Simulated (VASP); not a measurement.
# BiS2 (P6_3/mmc) in VASP: a series of runs

BiS2 is run at these levels: PBEsol, r2SCAN+rVV10; tasks: single point.

All numbers are computed with VASP 6.6.1; they aren't measurements. Logs are shortened: lines on timing, memory, paths and dates and some standing lists are left out, and cuts for length are marked.

### 1 The cell of the first run

It takes space group P6_3/mmc (No. 194, hexagonal). The conventional cell has a = 3.898 Å, b = 3.898 Å, c = 10.836 Å, α = 90.00°, β = 90.00°, γ = 120.00°. Within 3.9 Å of Bi (site symmetry -6m2) lie 8 S at 2.79 to 3.77 Å and 6 Bi at 3.90 Å. Within 3.9 Å of S (site symmetry 3m) lie 4 Bi at 2.79 to 3.77 Å and 10 S at 3.09 to 3.90 Å.

### 2 Single point, PBEsol

Contents of INCAR:

```
PREC = Accurate
ENCUT = 520
EDIFF = 1E-6
ISMEAR = -1
SIGMA = 0.03
LREAL = F
LASPH = T
NELM = 60
ALGO = Normal
ISIF = 2
LWAVE = F
LCHARG = T
GGA = PS
LELF = T
LVHAR = T
NBANDS = 36
```

Contents of KPOINTS:

```
Automatic mesh
0
Gamma
  9 9 2
```

Contents of POSCAR:

```
BiS2
1.0
    3.8983376917      0.0000000000      0.0000000000
   -1.9491688459      3.3760594736      0.0000000000
    0.0000000000      0.0000000000     10.8363389939
Bi S
2 4
Direct
    0.6666666667      0.3333333333      0.2500013389
    0.3333333333      0.6666666667      0.7499986611
    0.3333333333      0.6666666667      0.4024061276
    0.6666666667      0.3333333333      0.9024063571
    0.3333333333      0.6666666667      0.0975936429
    0.6666666667      0.3333333333      0.5975938724
```

Potentials or basis: VASP PAW PBE potentials, release 64 (Bi_d, S).

On the command line:

```console
$ cat potpaw_PBE.64/Bi_d/POTCAR potpaw_PBE.64/S/POTCAR > POTCAR
$ mpirun -np 1 vasp_std > vasp.out
```

OUTCAR:

```text
PREC = Accurate
   ENCUT = 520
   EDIFF = 1E-6
   ISMEAR = -1
   LREAL = F
   LASPH = T
   NELM = 60
   ISIF = 2
   GGA = PS

 ion  position               nearest neighbor table
   1  0.667  0.333  0.250-   3 2.79   3 2.79   3 2.79   5 2.79   5 2.79   5 2.79
   2  0.333  0.667  0.750-   6 2.79   6 2.79   6 2.79   4 2.79   4 2.79   4 2.79
   3  0.333  0.667  0.402-   1 2.79   1 2.79   1 2.79
   4  0.667  0.333  0.902-   2 2.79   2 2.79   2 2.79
   5  0.333  0.667  0.098-   1 2.79   1 2.79   1 2.79
   6  0.667  0.333  0.598-   2 2.79   2 2.79   2 2.79

  LATTYP: Found a hexagonal cell.
 ALAT       =     3.8983376917
 C/A-ratio  =     2.7797332737

  Lattice vectors:

 A1 = (   3.8983376917,   0.0000000000,   0.0000000000)
 A2 = (  -1.9491688459,   3.3760594736,   0.0000000000)
 A3 = (   0.0000000000,   0.0000000000,  10.8363389939)

Analysis of symmetry for initial positions (statically):
=====================================================================
 Subroutine PRICEL returns:
 Original cell was already a primitive cell.

 Routine SETGRP: Setting up the symmetry group for a
 hexagonal supercell.

 Subroutine GETGRP returns: Found 24 space group operations
 (whereof 12 operations were pure point group operations)
 out of a pool of 24 trial point group operations.

The static configuration has the point symmetry D_3d.
 The point group associated with its full space group is D_6h.

Analysis of symmetry for dynamics (positions and initial velocities):
=====================================================================
 Subroutine PRICEL returns:
 Original cell was already a primitive cell.

 Routine SETGRP: Setting up the symmetry group for a
 hexagonal supercell.

 Subroutine GETGRP returns: Found 24 space group operations
 (whereof 12 operations were pure point group operations)
 out of a pool of 24 trial point group operations.

The dynamic configuration has the point symmetry D_3d.
 The point group associated with its full space group is D_6h.

 Subroutine INISYM returns: Found 24 space group operations
 (whereof 12 operations are pure point group operations),
 and found     1 'primitive' translations

----------------------------------------------------------------------------------------

                                     Primitive cell

  volume of cell :     142.6173

  direct lattice vectors                    reciprocal lattice vectors
     3.898337692  0.000000000  0.000000000     0.256519593  0.148101656  0.000000000
    -1.949168846  3.376059474  0.000000000     0.000000000  0.296203313  0.000000000
     0.000000000  0.000000000 10.836338994     0.000000000  0.000000000  0.092282089

  length of vectors
     3.898337692  3.898337692 10.836338994     0.296203313  0.296203313  0.092282089

  position of ions in fractional coordinates (direct lattice)
     0.666666667  0.333333333  0.250001339
     0.333333333  0.666666667  0.749998661
     0.333333333  0.666666667  0.402406128
     0.666666667  0.333333333  0.902406357
     0.333333333  0.666666667  0.097593643
     0.666666667  0.333333333  0.597593872

  ion indices of the primitive-cell ions
   primitive index   ion index
                 1           1
                 2           2
                 3           3
                 4           4
                 5           5
                 6           6

----------------------------------------------------------------------------------------

 KPOINTS: Automatic mesh

Automatic generation of k-mesh.
 Grid dimensions read from file:
 generate k-points for:    9    9    2

 Generating k-lattice:

  Cartesian coordinates                     Fractional coordinates (reciprocal lattice)
     0.028502177  0.016455740  0.000000000     0.111111111  0.000000000  0.000000000
     0.000000000  0.032911479  0.000000000     0.000000000  0.111111111  0.000000000
     0.000000000  0.000000000  0.046141045     0.000000000  0.000000000  0.500000000

  Length of vectors
     0.032911479  0.032911479  0.046141045

  Shift w.r.t. Gamma in fractional coordinates (k-lattice)
     0.000000000  0.000000000  0.000000000

 Subroutine IBZKPT returns following result:
 ===========================================

 Found     24 irreducible k-points:

 Following reciprocal coordinates:
            Coordinates               Weight
  0.000000  0.000000  0.000000      1.000000
  0.111111  0.000000  0.000000      6.000000
  0.222222  0.000000  0.000000      6.000000
  0.333333  0.000000  0.000000      6.000000
  0.444444  0.000000  0.000000      6.000000
  0.111111  0.111111  0.000000      6.000000
[... 16 lines left out ...]
  0.333333  0.222222  0.500000     12.000000
  0.333333  0.333333  0.500000      2.000000
   k-points           NKPTS =     24   k-points in BZ     NKDIM =     24   number of bands    NBANDS=     36
   number of dos      NEDOS =    301   number of ions     NIONS =      6
   total plane-waves  NPLWV =  75600
   dimension x,y,z NGX =    30 NGY =   30 NGZ =   84
   dimension x,y,z NGXF=    60 NGYF=   60 NGZF=  168
   ions per type =               2   4
   NGX,Y,Z   is equivalent  to a cutoff of  12.79, 12.79, 12.89 a.u.
   NGXF,Y,Z  is equivalent  to a cutoff of  25.59, 25.59, 25.77 a.u.
 SYSTEM =  unknown system
   PREC   = accura    normal or accurate (medium, high low for compatibility)
   ISTART =      0    job   : 0-new  1-cont  2-samecut
   ICHARG =      2    charge: 1-file 2-atom 10-const
   ISPIN  =      1    spin polarized calculation?
   LNONCOLLINEAR =      F non collinear calculations
   LSORBIT =      F    spin-orbit coupling
   LASPH  =      T    aspherical Exc in radial PAW
   ENCUT  =  520.0 eV  38.22 Ry    6.18 a.u.   7.25  7.25 20.15*2*pi/ulx,y,z
   NELM   =     60;   NELMIN=  2; NELMDL= -5     # of ELM steps
   EDIFF  = 0.1E-05   stopping-criterion for ELM
   LREAL  =      F    real-space projection
   EDIFFG = 0.1E-04   stopping-criterion for IOM
   NSW    =      0    number of steps for IOM
   IBRION =     -1    ionic relax: 0-MD 1-quasi-New 2-CG
   NFREE  =      0    steps in history (QN), initial steepest desc. (CG)
   ISIF   =      2    stress and relaxation
   ISYM   =      2    0-nonsym 1-usesym 2-fastsym
   POTIM  = 0.5000    time-step for ionic-motion
   TEBEG  =    0.0;   TEEND  =   0.0 temperature during run
   PSTRESS=    0.0 pullay stress
   NELECT =      54.0000    total number of electrons
   NUPDOWN=      -1.0000    fix difference up-down
   EMIN   =  10.00;   EMAX   =-10.00  energy-range for DOS
   EFERMI =   0.00;   METHOD = LEGACY
   ISMEAR =    -1;   SIGMA  =   0.03  broadening in eV -4-tet -1-fermi 0-gaus
   EFERMI_NEDOS =   21; number of points for ismear=-14 and -15
   IALGO  =     38    algorithm
   IMIX   =      4    mixing-type and parameters
     AMIX     =   0.40;   BMIX     =  1.00
     AMIX_MAG =   1.60;   BMIX_MAG =  1.00
  volume/ion in A,a.u.               =      23.77       160.40
  Fermi-wavevector in a.u.,A,eV,Ry     =   1.184355  2.238107 19.084861  1.402698
  Thomas-Fermi vector in A             =   2.320571
   LORBIT       =      0    0 simple, 1 ext, 2 COOP (PROOUT), +10 PAW based schemes
   GGA     = PS    functional components
   LHFCALC =     F    Hartree Fock is set to
   AEXX    =    0.0000 exact exchange contribution
   IVDW    =     0    specifies the selected vdW correction
   LEPSILON=     F    determine dielectric tensor
   LRPA    =     F    only Hartree local field effects (RPA)
 non-spin polarized calculation
  energy-cutoff  :      520.00
  volume of cell :      142.62
 maximum number of plane-waves:      3867
 NGX is ok and might be reduce to    30

 number of electron      53.9999996 magnetization

 Free energy of the ion-electron system (eV)
  ---------------------------------------------------
  ext. energy  EPLUGINS =         0.00000000
  ---------------------------------------------------
  free energy    TOTEN  =       -25.82223006 eV

  energy without entropy =      -25.80986206  energy(sigma->0) =      -25.81604606

 E-fermi :   5.5532     XC(G=0): -10.0279

 val. band max:        5.5511685815   @ k =   0.4444   0.0000   0.0000
 cond. band min:       5.6157136601   @ k =   0.1111   0.0000   0.5000
 fundamental gap:      0.0645450786
 Fermi energy:         5.5531669197

 k-point     1 :       0.0000    0.0000    0.0000
  band No.  band energies     occupation
      1     -17.2904      2.00000
      2     -17.2904      2.00000
      3     -17.2903      2.00000
      4     -17.2903      2.00000
      5     -17.2412      2.00000
      6     -17.2404      2.00000
[... 28 lines left out ...]
     35      11.0254      0.00000
     36      12.4310      0.00000

 k-point     2 :       0.1111    0.0000    0.0000
  band No.  band energies     occupation
      1     -17.2919      2.00000
      2     -17.2918      2.00000
      3     -17.2841      2.00000
      4     -17.2840      2.00000
      5     -17.2375      2.00000
      6     -17.2367      2.00000
[... 28 lines left out ...]
     35      11.2094      0.00000
     36      12.8150      0.00000

 k-point     3 :       0.2222    0.0000    0.0000
  band No.  band energies     occupation
      1     -17.2965      2.00000
      2     -17.2964      2.00000
      3     -17.2682      2.00000
      4     -17.2681      2.00000
      5     -17.2374      2.00000
      6     -17.2373      2.00000
[... 28 lines left out ...]
     35      11.7849      0.00000
     36      12.5463      0.00000
[... 742 lines left out ...]
 k-point    23 :       0.3333    0.2222    0.5000
  band No.  band energies     occupation
      1     -17.2868      2.00000
      2     -17.2867      2.00000
      3     -17.2563      2.00000
      4     -17.2561      2.00000
      5     -17.2510      2.00000
      6     -17.2509      2.00000
[... 28 lines left out ...]
     35      12.7882      0.00000
     36      12.7888      0.00000

 k-point    24 :       0.3333    0.3333    0.5000
  band No.  band energies     occupation
      1     -17.2762      2.00000
      2     -17.2761      2.00000
      3     -17.2573      2.00000
      4     -17.2572      2.00000
      5     -17.2552      2.00000
      6     -17.2551      2.00000
[... 28 lines left out ...]
     35      12.8551      0.00000
     36      12.8561      0.00000

------------------------ aborting loop because EDIFF is reached ----------------------------------------

  FORCE on cell =-STRESS in cart. coord.  units (eV):
  Direction    XX          YY          ZZ          XY          YZ          ZX
  --------------------------------------------------------------------------------------
  -------------------------------------------------------------------------------------
  Total       -0.0162403     -0.0162403      0.0086871      0.0000000     -0.0000000      0.0000000
  in kB       -0.1824455     -0.1824455      0.0975920      0.0000000     -0.0000000      0.0000000
  external PRESSURE =      -0.0890997 kB  Pullay stress =       0.0000000 kB

 VOLUME and BASIS-vectors are now :
 -----------------------------------------------------------------------------
  energy-cutoff  :      520.00
  volume of cell :      142.62
      direct lattice vectors                 reciprocal lattice vectors
     3.898337692  0.000000000  0.000000000     0.256519593  0.148101656  0.000000000
    -1.949168846  3.376059474  0.000000000     0.000000000  0.296203313  0.000000000
     0.000000000  0.000000000 10.836338994     0.000000000  0.000000000  0.092282089

 POSITION                                       TOTAL-FORCE (eV/Angst)
 -----------------------------------------------------------------------------------
      1.94917      1.12535      2.70910        -0.000000      0.000000      0.000000
     -0.00000      2.25071      8.12724         0.000000     -0.000000     -0.000000
     -0.00000      2.25071      4.36061         0.000000     -0.000000      0.002040
      1.94917      1.12535      9.77878         0.000000      0.000000      0.002040
     -0.00000      2.25071      1.05756        -0.000000     -0.000000     -0.002040
      1.94917      1.12535      6.47573         0.000000      0.000000     -0.002040
 -----------------------------------------------------------------------------------
    total drift:                               -0.014950      0.008631     -0.019449

  FREE ENERGIE OF THE ION-ELECTRON SYSTEM (eV)
  ---------------------------------------------------
  free  energy   TOTEN  =       -25.8222300612 eV

  energy  without entropy=      -25.8098620554  energy(sigma->0) =      -25.81604606
```

Wall time 4.1 min (1 thread of Intel Xeon 8259CL, shared host); peak memory 0.31 GiB.

What came out:

```yaml
Free_energy: -25.8222 eV
Pressure: 0.0 GPa
Band_gap_on_the_k_mesh: zero (bands 27 and 28 overlap by 1.35 eV)
```

Forces on the atoms (eV/Å):
```
Bi   0.000  0.000  0.000
Bi   0.000  0.000  0.000
S    0.000  0.000  0.002
S    0.000  0.000  0.002
S    0.000  0.000 -0.002
S    0.000  0.000 -0.002
```

Caveat: the PAW data sets were made with another functional, which shifts forces and pressure a little; spin-orbit coupling is left out, which moves the levels of the heavy elements.

### 3 Single point, r2SCAN+rVV10

This run uses another cell than the first one, of 24.32 Å³/atom.

Contents of POSCAR:

```
BiS2
1.0
    3.8993769948      0.0000000000      0.0000000000
   -1.9496884974      3.3769595364      0.0000000000
    0.0000000000      0.0000000000     11.0810692891
Bi S
2 4
Direct
    0.6666666667      0.3333333333      0.2500000000
    0.3333333333      0.6666666667      0.7500000000
    0.3333333333      0.6666666667      0.4002311774
    0.6666666667      0.3333333333      0.9002311774
    0.3333333333      0.6666666667      0.0997688226
    0.6666666667      0.3333333333      0.5997688226
```

Contents of INCAR.step1:

```
SYSTEM = BiS2
PREC     = Accurate       ! precision mode
ENCUT    = 520            ! plane-wave cutoff, eV
ISMEAR   = -1             ! smearing method
SIGMA    = 0.03           ! smearing width, eV
LREAL    = .False.        ! projectors in reciprocal space
LASPH    = .True.         ! aspherical terms in the spheres
NELM     = 100            ! most SCF steps
NBANDS   = 36             ! bands
GGA      = PE             ! functional
ALGO     = Normal         ! electronic algorithm
EDIFF    = 1E-4           ! SCF threshold, eV
LWAVE    = .True.         ! write WAVECAR
LCHARG   = .False.        ! write CHGCAR
```

Contents of INCAR.step2:

```
SYSTEM = BiS2
PREC     = Accurate       ! precision mode
ENCUT    = 520            ! plane-wave cutoff, eV
EDIFF    = 1E-7           ! SCF threshold, eV
ISMEAR   = -1             ! smearing method
SIGMA    = 0.03           ! smearing width, eV
LREAL    = .False.        ! projectors in reciprocal space
LASPH    = .True.         ! aspherical terms in the spheres
NELM     = 100            ! most SCF steps
ALGO     = Normal         ! electronic algorithm
ISIF     = 2              ! what is computed and relaxed
LWAVE    = .False.        ! write WAVECAR
LCHARG   = .False.        ! write CHGCAR
METAGGA  = R2SCAN         ! meta-GGA
LMIXTAU  = .True.       
LUSE_VDW = .True.       
IVDW_NL  = 2            
BPARAM   = 11.95        
CPARAM   = 0.0093       
NBANDS   = 36             ! bands
ISTART   = 1
```

Contents of KPOINTS:

```
regular mesh
0
Gamma
  12 12 2
  0 0 0
```

Potentials or basis: VASP PAW PBE potentials, release 64 (Bi_d, S).

On the command line:

```console
$ cat potpaw_PBE.64/Bi_d/POTCAR potpaw_PBE.64/S/POTCAR > POTCAR
$ cp INCAR.step1 INCAR
$ mpirun -np 1 vasp_std > vasp.out
$ cp INCAR.step2 INCAR
$ mpirun -np 1 vasp_std > vasp.out
```

It took 31 min on 1 thread of Intel Xeon 8259CL, shared host; peak memory 0.66 GiB.

Results (log left out):

* Free energy: -147.2234 eV
* Pressure: 0.1 GPa
* Largest force: 0.018 eV/Å
* Band gap on the k mesh: zero (bands 27 and 28 overlap by 1.28 eV)

Forces on the atoms (eV/Å):
```
Bi   0.000  0.000  0.000
Bi   0.000  0.000  0.000
S    0.000  0.000  0.018
S    0.000  0.000  0.018
S    0.000  0.000 -0.018
S    0.000  0.000 -0.018
```

Levels at points of the mesh, in eV from the Fermi level:
| k point | band 24 | band 25 | band 26 | band 27 | band 28 | band 29 | band 30 | band 31 |
| --- | --- | --- | --- | --- | --- | --- | --- | --- |
| (0.00, 0.00, 0.00) | -1.33 | -1.05 | -0.59 | -0.59 | 0.27 | 2.69 | 2.84 | 2.84 |
| (0.50, 0.00, 0.00) | -2.01 | -1.26 | -0.72 | -0.22 | -0.14 | 1.83 | 2.89 | 3.07 |
| (0.00, 0.00, 0.50) | -0.86 | -0.86 | -0.86 | -0.34 | -0.34 | 2.95 | 2.95 | 2.95 |
| (0.50, 0.00, 0.50) | -1.51 | -1.31 | -1.31 | -0.62 | -0.62 | 2.56 | 2.56 | 3.67 |

Caveat: the PAW data sets were made with another functional, which shifts forces and pressure a little; spin-orbit coupling is left out, which moves the levels of the heavy elements.

### 4 Single point, r2SCAN+rVV10

This run uses another cell than the first one, of 24.32 Å³/atom.

POSCAR is that of step 3.

Contents of INCAR.step1:

```
ALGO = Normal
EDIFF = 1E-5
ENCUT = 550
GGA = PE
GGA_COMPAT = F
ISMEAR = -1
LASPH = T
LCHARG = F
LREAL = F
LWAVE = T
NBANDS = 36
NELM = 120
PREC = Accurate
SIGMA = 0.03
```

Contents of INCAR.step2:

```
ALGO = Normal
BPARAM = 11.95
CPARAM = 0.0093
EDIFF = 1E-6
ENCUT = 550
GGA_COMPAT = F
ISIF = 2
ISMEAR = -1
ISTART = 1
IVDW_NL = 2
LASPH = T
LCHARG = F
LMIXTAU = T
LREAL = F
LUSE_VDW = T
LWAVE = F
METAGGA = R2SCAN
NBANDS = 36
NELM = 120
PREC = Accurate
SIGMA = 0.03
```

Contents of KPOINTS:

```
k-points
0
Gamma
  12 12 4
```

On the command line:

```console
$ cat potpaw_PBE.64/Bi_d/POTCAR potpaw_PBE.64/S/POTCAR > POTCAR
$ cp INCAR.step1 INCAR
$ mpirun -np 1 vasp_std > vasp.out
$ cp INCAR.step2 INCAR
$ mpirun -np 1 vasp_std > vasp.out
```

Wall time 19 min (1 thread of Oxide Virtual Turin-like, shared host); peak memory 0.73 GiB.

Results (log left out):

* Free energy: -147.2201 eV
* Pressure: 0.1 GPa
* Largest force: 0.055 eV/Å
* Band gap on the k mesh: zero (bands 27 and 28 overlap by 1.28 eV)

Forces in eV/Å, atoms in the order of the input:
```
Bi   0.000  0.000  0.000
Bi   0.000  0.000  0.000
S    0.000  0.000  0.055
S    0.000  0.000  0.055
S    0.000  0.000 -0.055
S    0.000  0.000 -0.055
```

Stress tensor (GPa, compression positive):
```
-0.16  0.00  0.00
 0.00 -0.16  0.00
 0.00  0.00  0.53
```

Levels at points of the mesh, in eV from the Fermi level:
```csv
k point,band 23,band 24,band 25,band 26,band 27,band 28,band 29,band 30,band 31,band 32
"(0.00, 0.00, 0.00)",-1.31,-1.31,-1.03,-0.57,-0.57,0.30,2.71,2.86,2.86,3.10
"(0.50, 0.00, 0.00)",-2.15,-1.98,-1.24,-0.70,-0.19,-0.11,1.86,2.92,3.09,3.32
"(0.00, 0.00, 0.50)",-0.83,-0.83,-0.83,-0.83,-0.31,-0.31,2.98,2.98,2.98,2.98
"(0.50, 0.00, 0.50)",-1.48,-1.48,-1.28,-1.28,-0.59,-0.59,2.58,2.58,3.70,3.70
```

Caveat: the PAW data sets were made with another functional, which shifts forces and pressure a little; spin-orbit coupling is left out, which moves the levels of the heavy elements.

### 5 Overview

| level | cell | k mesh | cutoff (eV) | gap on the mesh (eV) | pressure (GPa) | largest force (eV/Å) |
| --- | --- | --- | --- | --- | --- | --- |
| PBEsol | a = 3.898, b = 3.898, c = 10.836 Å, angles 90.0, 90.0, 120.0°, 6 atoms, atomic positions A | 9 × 9 × 2 | 520 | none | 0.0 | - |
| r2SCAN+rVV10 | a = 3.899, b = 3.899, c = 11.081 Å, angles 90.0, 90.0, 120.0°, 6 atoms, atomic positions B | 12 × 12 × 2 | 520 | none | 0.1 | 0.02 |
| r2SCAN+rVV10 | a = 3.899, b = 3.899, c = 11.081 Å, angles 90.0, 90.0, 120.0°, 6 atoms, atomic positions B | 12 × 12 × 4 | 550 | none | 0.1 | 0.06 |

Alike in all rows: task single point; potentials or basis VASP PAW PBE potentials, release 64 (Bi_d, S); no spin polarisation; smearing fermi-dirac 0.03 eV.

Caveats: the PAW data sets were made with another functional, which shifts forces and pressure a little; spin-orbit coupling is left out, which moves the levels of the heavy elements.

Absolute energies hang on the potentials; compare differences alone.

The gap in the log of VASP goes by the Fermi energy; the results here count the filled bands.